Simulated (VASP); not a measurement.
A run of VASP 6.6.1 is set up as follows.

INCAR

```
SYSTEM = LiSi32
  ALGO = Normal
  EDIFF = 1E-6
  ENCUT = 520
  GGA = PE
  ISIF = 2
  ISMEAR = 0
  LASPH = .True.
  LCHARG = .True.
  LELF = .True.
  LREAL = Auto
  LVHAR = .True.
  LWAVE = .False.
  NBANDS = 88
  NELECT = 130.0
  NELM = 60
  PREC = Accurate
  SIGMA = 0.01
```

Contents of KPOINTS:

```
Automatic mesh
0
Gamma
  2 2 2
  0.5 0.5 0.5
```

The input POSCAR:

```
LiSi32
1.0
    5.4700937543      5.4700937543     -5.4700937543
   -5.4700937543      5.4700937543      5.4700937543
    5.4700937543     -5.4700937543      5.4700937543
Si Li
32 1
Direct
    0.4984113317      0.7477952756      0.9990963041
    0.2498723549      0.7492503237      0.2501435353
   -0.0011563959      0.7477718015      0.4986675913
    0.4984412613      0.9987624029      0.7481625930
    0.7403941558      0.7402302889      0.7406460012
    0.2573584919      0.9987520723      0.9991363846
   -0.0011053542     -0.0012231559      0.2576511058
    0.4993056339      0.2482021959      0.4995469501
    0.7478829390     -0.0012705468      0.4986601205
    0.2498823504      0.2497349318      0.7496595424
   -0.0011462807      0.2572710070     -0.0009171171
    0.4993246284      0.4992103285      0.2485982786
    0.7494155732      0.2497385948      0.2501387722
    0.2483659523      0.4992178728      0.4995925889
   -0.0011188974      0.4983094504      0.7481546291
    0.7478803924      0.4983086820     -0.0008660645
    0.2488754681      0.4987436907      0.7491226013
   -0.0011332627      0.5050030550     -0.0008665709
    0.7488614704      0.4987406274      0.2491273106
    0.2488662651      0.7487646552      0.4991703938
    0.4926617774      0.4925313175      0.4929069184
   -0.0011187725      0.7475575185      0.7479298702
    0.7476757548      0.7475690145     -0.0008377674
    0.2500636905     -0.0012984202      0.2503218570
    0.4988695164      0.7487394724      0.2490835260
   -0.0011193570     -0.0012274405      0.5053590120
    0.7476619906     -0.0012884679      0.7479031367
    0.2500830179      0.2499657990     -0.0008688118
    0.5050945352     -0.0012086975     -0.0008554289
   -0.0011107499      0.2499898327      0.2503260487
    0.7488784403      0.2487426033      0.4991520748
    0.4988969656      0.2487524554      0.7491082071
   -0.0011465778     -0.0011543793     -0.0008281951
```

Potentials or basis: VASP PAW PBE potentials, release 64 (Si, Li_sv).

Command:

```sh
$ cat potpaw_PBE.64/Si/POTCAR potpaw_PBE.64/Li_sv/POTCAR > POTCAR
$ mpirun -np 1 vasp_std > vasp.out
```

Q: Estimate the largest force.

A: 0.004 eV/Å.

Forces on the atoms (eV/Å):
```
Si   0.002  0.000  0.000
Si  -0.004  0.001  0.001
Si   0.002  0.001  0.001
Si   0.001  0.002  0.000
Si   0.000  0.001  0.002
Si   0.000  0.000  0.002
Si   0.000  0.003  0.000
Si   0.000  0.001  0.001
Si   0.002  0.001  0.001
Si   0.000 -0.002  0.000
Si   0.002 -0.001  0.001
Si   0.001  0.000  0.000
Si   0.000  0.001 -0.002
Si   0.000  0.000 -0.001
Si   0.000  0.003  0.002
Si   0.000  0.001  0.001
Si   0.000 -0.002 -0.001
Si   0.002  0.000  0.000
Si   0.000 -0.002 -0.001
Si   0.000  0.000 -0.002
Si   0.001  0.001  0.001
Si   0.000 -0.002 -0.003
Si   0.000 -0.001 -0.002
Si   0.000  0.000  0.000
Si   0.000 -0.002  0.001
Si   0.000  0.002 -0.001
Si  -0.003 -0.001  0.001
Si  -0.001  0.001 -0.001
Si   0.000 -0.001  0.001
Si   0.000 -0.002  0.001
Si  -0.002  0.000 -0.001
Si  -0.001 -0.003  0.001
Li   0.000 -0.002 -0.004
```

Caveat: the cell carries a net charge on a neutralising background, which shifts energy and pressure; the cell differs from its parent crystal (with an interstitial atom, then relaxed in part).

The PBE single point behind this (33 atoms in its input) took 8.3 min on one MPI rank of Intel Xeon Platinum 8259CL (Skylake/Cascade Lake). The host was shared, so the time is rough.
